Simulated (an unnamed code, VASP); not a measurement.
Cl in VASP and in the unnamed code

```xyz
4
Lattice="3.2931 -2.0072 0.0000 3.2931 2.0072 0.0000 0.0000 0.0000 8.1466" Properties=species:S:1:pos:R:3 pbc="T T T"
Cl    3.2931   -1.5078    4.9494
Cl    3.2931    1.5078    3.1972
Cl    3.2931   -0.4994    0.8761
Cl    3.2931    0.4994    7.2705
```

Change from the starting cell: uniaxial_x strain +5.4%.

Alike in both runs: task single point; functional PBE; k mesh 8 × 8 × 4; occupations fermi-dirac, width 0.02 eV; no spin polarisation.

|  | VASP | unnamed code |
| --- | --- | --- |
| version | VASP 6.6.1 | unnamed code |
| potentials or method | VASP PAW PBE potentials, release 64 (Cl) | plane waves, PAW |
| plane-wave cutoff (eV) | 520 | 420 |
| valence electrons in the cell | 28 | 28 |

```tsv
	VASP	unnamed code	unnamed code less VASP
gap on the k mesh at the Fermi level (eV)	2.26	2.21	-0.047
pressure (GPa)	1.3	1.7	+0.39
traceless stress, the component that is largest in VASP (GPa)	0.08	-0.03	-0.108
rms of the force components (eV/Å)	0.027	0.132	+0.1048
```

Atom by atom the forces differ by 0.108 eV/Å (rms over components).

Run times:

|  | VASP | unnamed code |
| --- | --- | --- |
| wall time | not given | 2.4 s |
| run on | 1 core | 4 threads |
| processor | virtual AMD Turin | Intel Xeon Platinum 8259CL (Skylake/Cascade Lake) |
| launch command | `mpirun -np 1 vasp_std > vasp.out` | `dft run input.yaml --threads 4 --pin off --max-ram 5529MiB --backend cpu --events-out ev --progress --plain --runs-dir out` |

Each run was timed once on a host shared with other jobs, which can slow it. A time includes anything else that the run computed. The unnamed code was a development build. These times show the scale of the cost.
